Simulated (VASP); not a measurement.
# Cu (I4/mmm) in VASP: a series of runs

The runs below take Cu through single point, with r2SCAN, PBE.

All numbers are computed with VASP 6.6.1; they aren't measurements. Logs are shortened: lines on timing, memory, paths and dates and some standing lists are left out, and cuts for length are marked.

## 1. The cell of the first run

Symmetry: I4/mmm, No. 139, tetragonal system. Conventional cell: a = 2.951 Å, b = 2.951 Å, c = 2.759 Å, α = 90.00°, β = 90.00°, γ = 90.00°. Within 3.3 Å of Cu (site symmetry 4/mmm) lie 14 Cu at 2.50 to 2.95 Å.

## 2. Single point, r2SCAN

Input file POSCAR:

```
Cu
1.0
   -1.4755302431      1.4755302431      1.3795566845
    1.4755302431     -1.4755302431      1.3795566845
    1.4755302431      1.4755302431     -1.3795566845
Cu
1
Direct
    0.0000000000      0.0000000000      0.0000000000
```

Input file INCAR.step1:

```
PREC = Accurate
ENCUT = 520
ISMEAR = 0
SIGMA = 0.1
LREAL = False
LASPH = True
NELM = 100
NBANDS = 12
GGA = PE
ALGO = Normal
EDIFF = 1E-4
LWAVE = True
LCHARG = False
```

Input file INCAR.step2:

```
PREC = Accurate
ENCUT = 520
EDIFF = 1E-7
ISMEAR = 0
SIGMA = 0.1
LREAL = False
LASPH = True
NELM = 100
ALGO = Normal
ISIF = 2
LWAVE = False
LCHARG = False
METAGGA = R2SCAN
LMIXTAU = True
NBANDS = 12
ISTART = 1
```

Input file KPOINTS:

```
regular mesh
0
Gamma
  20 20 20
```

Potentials or basis: VASP PAW PBE potentials, release 64 (Cu).

Run with:

```sh
$ cat potpaw_PBE.64/Cu/POTCAR > POTCAR
$ cp INCAR.step1 INCAR
$ mpirun -np 1 vasp_std > vasp.out
$ cp INCAR.step2 INCAR
$ mpirun -np 1 vasp_std > vasp.out
```

OUTCAR:

```text
PREC = Accurate
   ENCUT = 520
   EDIFF = 1E-7
   ISMEAR = 0
   LREAL = False
   LASPH = True
   NELM = 100
   ISIF = 2
   METAGGA = R2SCAN
   ISTART = 1

 ion  position               nearest neighbor table
   1  0.000  0.000  0.000-

  LATTYP: Found a body centered tetragonal cell.
 ALAT       =     2.9510604862
 C/A-ratio  =     0.9349565629

  Lattice vectors:

 A1 = (  -1.4755302431,   1.4755302431,   1.3795566845)
 A2 = (   1.4755302431,  -1.4755302431,   1.3795566845)
 A3 = (   1.4755302431,   1.4755302431,  -1.3795566845)

Analysis of symmetry for initial positions (statically):
=====================================================================
 Subroutine PRICEL returns:
 Original cell was already a primitive cell.

 Routine SETGRP: Setting up the symmetry group for a
 body centered tetragonal supercell.

 Subroutine GETGRP returns: Found 16 space group operations
 (whereof 16 operations were pure point group operations)
 out of a pool of 16 trial point group operations.

The static configuration has the point symmetry D_4h.

Analysis of symmetry for dynamics (positions and initial velocities):
=====================================================================
 Subroutine PRICEL returns:
 Original cell was already a primitive cell.

 Routine SETGRP: Setting up the symmetry group for a
 body centered tetragonal supercell.

 Subroutine GETGRP returns: Found 16 space group operations
 (whereof 16 operations were pure point group operations)
 out of a pool of 16 trial point group operations.

The dynamic configuration has the point symmetry D_4h.

 Subroutine INISYM returns: Found 16 space group operations
 (whereof 16 operations are pure point group operations),
 and found     1 'primitive' translations

----------------------------------------------------------------------------------------

                                     Primitive cell

  volume of cell :      12.0142

  direct lattice vectors                    reciprocal lattice vectors
    -1.475530243  1.475530243  1.379556685     0.000000000  0.338861235  0.362435270
     1.475530243 -1.475530243  1.379556685     0.338861235  0.000000000  0.362435270
     1.475530243  1.475530243 -1.379556685     0.338861235  0.338861235  0.000000000

  length of vectors
     2.501510672  2.501510672  2.501510672     0.496171605  0.496171605  0.479222154

  position of ions in fractional coordinates (direct lattice)
     0.000000000  0.000000000  0.000000000

  ion indices of the primitive-cell ions
   primitive index   ion index
                 1           1

----------------------------------------------------------------------------------------

 KPOINTS: regular mesh

Automatic generation of k-mesh.
 Grid dimensions read from file:
 generate k-points for:   20   20   20

 Generating k-lattice:

  Cartesian coordinates                     Fractional coordinates (reciprocal lattice)
     0.000000000  0.016943062  0.018121764     0.050000000 -0.000000000  0.000000000
     0.016943062  0.000000000  0.018121764    -0.000000000  0.050000000  0.000000000
     0.016943062  0.016943062  0.000000000     0.000000000  0.000000000  0.050000000

  Length of vectors
     0.024808580  0.024808580  0.023961108

  Shift w.r.t. Gamma in fractional coordinates (k-lattice)
     0.000000000  0.000000000  0.000000000

 Subroutine IBZKPT returns following result:
 ===========================================

 Found    641 irreducible k-points:

 Following reciprocal coordinates:
            Coordinates               Weight
  0.000000  0.000000  0.000000      1.000000
  0.050000  0.000000  0.000000      8.000000
  0.100000  0.000000  0.000000      8.000000
  0.150000 -0.000000  0.000000      8.000000
  0.200000  0.000000  0.000000      8.000000
  0.250000 -0.000000  0.000000      8.000000
[... 16 lines left out ...]
 -0.400000  0.050000 -0.000000     16.000000
 -0.350000  0.050000 -0.000000     16.000000
 [... further k-points ...]
   k-points           NKPTS =    641   k-points in BZ     NKDIM =    641   number of bands    NBANDS=     12
   number of dos      NEDOS =    301   number of ions     NIONS =      1
   total plane-waves  NPLWV =   8000
   dimension x,y,z NGX =    20 NGY =   20 NGZ =   20
   dimension x,y,z NGXF=    40 NGYF=   40 NGZF=   40
   ions per type =               1
   NGX,Y,Z   is equivalent  to a cutoff of  13.29, 13.29, 13.29 a.u.
   NGXF,Y,Z  is equivalent  to a cutoff of  26.58, 26.58, 26.58 a.u.
 SYSTEM =  unknown system
   PREC   = accura    normal or accurate (medium, high low for compatibility)
   ISTART =      1    job   : 0-new  1-cont  2-samecut
   ICHARG =      0    charge: 1-file 2-atom 10-const
   ISPIN  =      1    spin polarized calculation?
   LNONCOLLINEAR =      F non collinear calculations
   LSORBIT =      F    spin-orbit coupling
   LASPH  =      T    aspherical Exc in radial PAW
   ENCUT  =  520.0 eV  38.22 Ry    6.18 a.u.   4.65  4.65  4.65*2*pi/ulx,y,z
   NELM   =    100;   NELMIN=  2; NELMDL=  0     # of ELM steps
   EDIFF  = 0.1E-06   stopping-criterion for ELM
   LREAL  =      F    real-space projection
   EDIFFG = 0.1E-05   stopping-criterion for IOM
   NSW    =      0    number of steps for IOM
   IBRION =     -1    ionic relax: 0-MD 1-quasi-New 2-CG
   NFREE  =      0    steps in history (QN), initial steepest desc. (CG)
   ISIF   =      2    stress and relaxation
   ISYM   =      2    0-nonsym 1-usesym 2-fastsym
   POTIM  = 0.5000    time-step for ionic-motion
   TEBEG  =    0.0;   TEEND  =   0.0 temperature during run
   PSTRESS=    0.0 pullay stress
   NELECT =      11.0000    total number of electrons
   NUPDOWN=      -1.0000    fix difference up-down
   EMIN   =  10.00;   EMAX   =-10.00  energy-range for DOS
   EFERMI =   0.00;   METHOD = LEGACY
   ISMEAR =     0;   SIGMA  =   0.10  broadening in eV -4-tet -1-fermi 0-gaus
   EFERMI_NEDOS =   21; number of points for ismear=-14 and -15
   IALGO  =     38    algorithm
   IMIX   =      4    mixing-type and parameters
     AMIX     =   0.40;   BMIX     =  1.00
     AMIX_MAG =   1.60;   BMIX_MAG =  1.00
  volume/ion in A,a.u.               =      12.01        81.08
  Fermi-wavevector in a.u.,A,eV,Ry     =   1.589671  3.004042 34.382637  2.527053
  Thomas-Fermi vector in A             =   2.688484
   LORBIT       =      0    0 simple, 1 ext, 2 COOP (PROOUT), +10 PAW based schemes
   METAGGA = R2SCAN    functional components
   LHFCALC =     F    Hartree Fock is set to
   AEXX    =    0.0000 exact exchange contribution
   IVDW    =     0    specifies the selected vdW correction
   LEPSILON=     F    determine dielectric tensor
   LRPA    =     F    only Hartree local field effects (RPA)
 non-spin polarized calculation
 Gauss-broadening in eV      SIGMA  =   0.10
  energy-cutoff  :      520.00
  volume of cell :       12.01
 maximum number of plane-waves:       338
   NGX =  9   NGY =  9   NGZ =  9

 number of electron      10.9999992 magnetization

 Free energy of the ion-electron system (eV)
  ---------------------------------------------------
  ext. energy  EPLUGINS =         0.00000000
  ---------------------------------------------------
  free energy    TOTEN  =       -10.78136564 eV

  energy without entropy =      -10.77900063  energy(sigma->0) =      -10.78018313

 E-fermi :   7.1771     XC(G=0): -13.6330

 val. band max:        7.1741650479   @ k =   0.5000   0.1500   0.1000
 cond. band min:       7.1831262322   @ k =  -0.1000   0.4500   0.1000
 fundamental gap:      0.0089611843
 Fermi energy:         7.1771364189

 k-point     1 :       0.0000    0.0000    0.0000
  band No.  band energies     occupation
      1      -2.3400      2.00000
      2       3.8680      2.00000
      3       4.1287      2.00000
      4       4.1288      2.00000
      5       4.8548      2.00000
      6       5.1272      2.00000
      7      32.2628      0.00000
      8      32.2628      0.00000
      9      34.2187      0.00000
     10      36.3584      0.00000
     11      36.3682      0.00000
     12      36.4167      0.00000

 k-point     2 :       0.0500    0.0000    0.0000
  band No.  band energies     occupation
      1      -2.2385      2.00000
      2       3.8772      2.00000
      3       4.1255      2.00000
      4       4.1366      2.00000
      5       4.8569      2.00000
      6       5.1124      2.00000
      7      31.7202      0.00000
      8      31.9348      0.00000
      9      33.2147      0.00000
     10      35.0361      0.00000
     11      35.4400      0.00000
     12      35.9453      0.00000

 k-point     3 :       0.1000    0.0000    0.0000
  band No.  band energies     occupation
      1      -1.9364      2.00000
      2       3.8723      2.00000
      3       4.1118      2.00000
      4       4.1931      2.00000
      5       4.8644      2.00000
      6       5.0758      2.00000
      7      29.8965      0.00000
      8      31.1955      0.00000
      9      31.4429      0.00000
     10      33.4471      0.00000
     11      34.4890      0.00000
     12      35.8359      0.00000
[... 286 lines left out ...]
 k-point    23 :      -0.4000    0.0500   -0.0000
  band No.  band energies     occupation
      1       1.8144      2.00000
      2       3.3399      2.00000
      3       4.6003      2.00000
      4       4.9864      2.00000
      5       5.1905      2.00000
      6       5.6569      2.00000
      7      15.6254      0.00000
      8      24.2553      0.00000
      9      25.7102      0.00000
     10      29.6172      0.00000
     11      32.6120      0.00000
     12      41.9340      0.00000

 k-point    24 :      -0.3500    0.0500   -0.0000
  band No.  band energies     occupation
      1       1.2609      2.00000
      2       3.4345      2.00000
      3       4.1487      2.00000
      4       4.9704      2.00000
      5       5.0830      2.00000
      6       5.3227      2.00000
      7      17.9560      0.00000
      8      24.8381      0.00000
      9      26.5305      0.00000
     10      29.9599      0.00000
     11      32.9228      0.00000
     12      40.3556      0.00000

 [... further k-points ...]

------------------------ aborting loop because EDIFF is reached ----------------------------------------

  FORCE on cell =-STRESS in cart. coord.  units (eV):
  Direction    XX          YY          ZZ          XY          YZ          ZX
  --------------------------------------------------------------------------------------
  -------------------------------------------------------------------------------------
  Total       -0.4361308     -0.4361308     -0.4341901      0.0000000      0.0000000      0.0000000
  in kB      -58.1609576    -58.1609576    -57.9021549      0.0000000      0.0000000      0.0000000
  external PRESSURE =     -58.0746901 kB  Pullay stress =       0.0000000 kB

 VOLUME and BASIS-vectors are now :
 -----------------------------------------------------------------------------
  energy-cutoff  :      520.00
  volume of cell :       12.01
      direct lattice vectors                 reciprocal lattice vectors
    -1.475530243  1.475530243  1.379556685     0.000000000  0.338861235  0.362435270
     1.475530243 -1.475530243  1.379556685     0.338861235  0.000000000  0.362435270
     1.475530243  1.475530243 -1.379556685     0.338861235  0.338861235  0.000000000

 POSITION                                       TOTAL-FORCE (eV/Angst)
 -----------------------------------------------------------------------------------
      0.00000      0.00000      0.00000         0.000000      0.000000     -0.000000
 -----------------------------------------------------------------------------------
    total drift:                                0.000000      0.000000      0.000000

  FREE ENERGIE OF THE ION-ELECTRON SYSTEM (eV)
  ---------------------------------------------------
  free  energy   TOTEN  =       -10.7813656359 eV

  energy  without entropy=      -10.7790006281  energy(sigma->0) =      -10.78018313
```

It took 5.5 min on 1 thread of Intel Xeon Platinum 8488C (Sapphire Rapids), shared host; peak memory 0.21 GiB.

What came out:

```yaml
Free_energy: -10.7814 eV
Pressure: -5.8 GPa
Band_gap_on_the_k_mesh: zero (an odd number of electrons rules out a gap without spin polarisation)
```

Levels at points of the mesh, in eV from the Fermi level:
```
           k point  band 3  band 4  band 5  band 6  band 7  band 8  band 9  band 10
(0.00, 0.00, 0.00)   -3.05   -3.05   -2.32   -2.05   25.09   25.09   27.04    29.18
(0.50, 0.00, 0.00)   -2.20   -1.93   -1.43   -0.36    4.78   17.58   17.64    21.40
(0.50, 0.50, 0.00)   -2.39   -2.14   -1.46   -0.89    4.02   19.38   19.67    23.13
(0.50, 0.50, 0.50)   -1.62   -1.62   -1.54    7.74    7.74   10.41   13.18    13.91
```

Caveat: the cell stands under tension; the PAW data sets were made with another functional, which shifts forces and pressure a little.

## 3. Single point, PBE (biaxial strain in the a-b plane: -3.0 %, then relaxed in part)

Input file INCAR:

```
PREC = Accurate
ENCUT = 820
EDIFF = 1E-6
ISMEAR = 0
SIGMA = 0.1
LREAL = F
LASPH = T
NELM = 120
ALGO = Normal
ISIF = 2
LWAVE = F
LCHARG = F
GGA = PE
NBANDS = 26
GGA_COMPAT = F
```

Input file KPOINTS:

```
Automatic mesh
0
Gamma
  14 14 16
```

Input file POSCAR:

```
Cu
1.0
    2.8625299900      0.0000000000      0.0000000000
    0.0000000000      2.8625299900      0.0000000000
    0.0000000000      0.0000000000      2.9265099933
Cu
2
Direct
    0.0000000000      0.0000000000      0.0000000000
    0.5000000000      0.5000000000      0.5000000000
```

Potentials or basis: VASP PAW PBE potentials, release 64 (Cu_sv_GW).

Run with:

```sh
$ cat potpaw_PBE.64/Cu_sv_GW/POTCAR > POTCAR
$ mpirun -np 1 vasp_std > vasp.out
```

Wall time 7.1 min (1 thread of Intel Xeon Platinum 8259CL at 2.50GHz (Skylake/Cascade Lake), shared host); peak memory 0.47 GiB.

Results (log left out):

- Free energy: -7.5232 eV
- Pressure: -1.1 GPa
- Band gap on the k mesh: zero (bands 19 and 20 overlap by 7.76 eV)

Stress tensor (GPa, compression positive):
```
-1.05  0.00  0.00
 0.00 -1.05  0.00
 0.00  0.00 -1.32
```

Levels at points of the mesh, in eV from the Fermi level:
| k point | band 17 | band 18 | band 19 | band 20 | band 21 | band 22 |
| --- | --- | --- | --- | --- | --- | --- |
| (0.00, 0.00, 0.00) | -1.51 | -1.48 | -1.48 | 7.52 | 8.34 | 8.34 |
| (0.50, 0.00, 0.00) | -2.28 | -2.28 | -1.24 | -1.24 | 13.95 | 13.95 |
| (0.50, 0.50, 0.00) | -1.32 | -1.32 | -0.51 | -0.51 | 4.39 | 4.39 |
| (0.00, 0.00, 0.50) | -2.25 | -2.25 | -1.40 | -1.40 | 14.47 | 14.47 |
| (0.50, 0.00, 0.50) | -1.33 | -1.33 | -0.67 | -0.67 | 4.16 | 4.16 |
| (0.50, 0.50, 0.50) | -1.90 | -1.90 | 6.36 | 6.36 | 6.36 | 6.36 |

Caveat: the cell differs from its parent crystal (biaxial strain in the a-b plane: -3.0 %, then relaxed in part).

## 4. Single point, PBE

Input file INCAR:

```
SYSTEM = Cu
PREC = Accurate
ENCUT = 820
EDIFF = 1E-6
ISMEAR = 0
SIGMA = 0.1
LREAL = .False.
LASPH = .True.
NELM = 120
ALGO = Normal
ISIF = 2
LWAVE = .False.
LCHARG = .False.
GGA = PE
NBANDS = 46
GGA_COMPAT = .False.
```

Input file KPOINTS:

```
regular mesh
0
Gamma
  14 14 14
  0 0 0
```

Input file POSCAR:

```
Cu
1.0
   -2.9510604861      0.0000000000      2.7591133689
    0.0000000000      2.9510604861     -2.7591133689
    0.0000000000     -2.9510604861     -2.7591133689
Cu
4
Direct
    0.5000000000      0.2500000000      0.7500000000
    0.0000000000      0.5000000000      0.5000000000
    0.5000000000      0.7500000000      0.2500000000
    0.0000000000      0.0000000000      0.0000000000
```

Run with:

```sh
$ cat potpaw_PBE.64/Cu_sv_GW/POTCAR > POTCAR
$ mpirun -np 1 vasp_std > vasp.out
```

Run time: 28 min. Hardware: 1 thread of AMD EPYC 7R13 (Zen 3), shared host; peak memory 0.86 GiB.

It converged, with:

| Quantity | Value |
| --- | --- |
| Free energy | -15.0466 eV |
| Pressure | -1.7 GPa |
| Band gap on the k mesh | zero (bands 38 and 39 overlap by 7.41 eV) |

Stress tensor (GPa, compression positive):
```
-1.76  0.00  0.00
 0.00 -1.76  0.00
 0.00  0.00 -1.58
```

Levels at points of the mesh, in eV from the Fermi level:
```csv
k point,band 34,band 35,band 36,band 37,band 38,band 39,band 40,band 41,band 42,band 43
"(0.00, 0.00, 0.00)",-1.84,-1.50,-1.50,-1.43,6.12,6.12,6.58,6.58,6.58,6.62
"(0.50, 0.00, 0.00)",-1.80,-1.44,-1.44,-1.31,-1.31,-0.42,-0.42,4.50,4.50,13.38
"(0.00, 0.50, 0.00)",-1.95,-1.79,-1.79,-1.49,-1.49,4.65,4.65,4.99,4.99,6.78
"(0.50, 0.50, 0.50)",-2.00,-1.34,-1.34,-0.93,-0.93,-0.92,-0.92,3.78,3.78,14.10
```

## 5. Summary

```csv
level,potentials or basis,cell,k mesh,cutoff (eV),gap on the mesh (eV),pressure (GPa)
r2SCAN,"VASP PAW PBE potentials, release 64 (Cu)","a = 2.502 Å, angles 107.7, 107.7, 113.1°, 1 atom, atomic positions A",20 × 20 × 20,520,none,-5.8
PBE,"VASP PAW PBE potentials, release 64 (Cu_sv_GW)","a = 2.863, b = 2.863, c = 2.927 Å, 2 atoms, atomic positions B",14 × 14 × 16,820,none,-1.1
PBE,"VASP PAW PBE potentials, release 64 (Cu_sv_GW)","a = 4.040 Å, angles 93.9, 117.8, 117.8°, 4 atoms, atomic positions C",14 × 14 × 14,820,none,-1.7
```

Alike in all rows: task single point; no spin polarisation; smearing gaussian 0.1 eV.

Caveats: the cell stands under tension (at least some runs); the PAW data sets were made with another functional, which shifts forces and pressure a little (at least some runs).

Absolute energies hang on the potentials; compare differences alone.

The gap in the log of VASP goes by the Fermi energy; the results here count the filled bands.